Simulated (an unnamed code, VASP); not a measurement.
## One calculation of Cd2S, two programs

```
CELL_PARAMETERS angstrom
5.33025 0.00000 0.00000
-2.66512 4.61613 0.00000
0.00000 0.00000 5.97647
ATOMIC_POSITIONS crystal
Cd 0.33333 0.66667 0.69125
Cd 0.33333 0.66667 0.30875
Cd 0.66667 0.33333 0.30875
Cd 0.66667 0.33333 0.69125
S 0.33333 0.66667 0.00000
S 0.66667 0.33333 0.00000
```

Alike in both runs: task relaxation of cell and atoms; functional PBE; k mesh 4 × 4 × 3; occupations gaussian, width 0.2 eV; no spin polarisation.

|  | VASP | unnamed code |
| --- | --- | --- |
| version | VASP 6.6.1 | unnamed code |
| potentials or method | VASP PAW PBE potentials, release 64 (Cd, S), cutoff 600 eV | scalar-relativistic, plane waves, PAW |
| valence electrons in the cell | 60 | 92 |

VASP gave:

- relaxed volume (Å³/atom): 30.78
- relaxed length of the cell vector where the two differ most in proportion (Å): 5.183

Problem. Which values does the unnamed code return?

Solution. Relaxed volume (Å³/atom): 52.80; relaxed length of the cell vector where the two differ most in proportion (Å): 7.090.

One of these differences is far larger than is usual between the two programs; its cause wasn't traced. VASP's potentials hold 60 valence electrons a cell and the unnamed code's 92, so a difference there can come from the potentials and not from the codes.

Noted on VASP's run: the volume moved by over 15 %.

Cost of the runs:

- unnamed code: 50 s of wall time on 1 thread of an Intel Xeon 6975P-C (Granite Rapids), started by `dft run input.yaml --threads 1 --pin off --max-ram 2560MiB --backend cpu --events-out ev --progress --plain --runs-dir out`.

Each run was timed once on a shared host, so it is rough. The unnamed code's time covers its whole relaxation, of 17 steps. The unnamed code was a development build. These times show the scale of the cost.
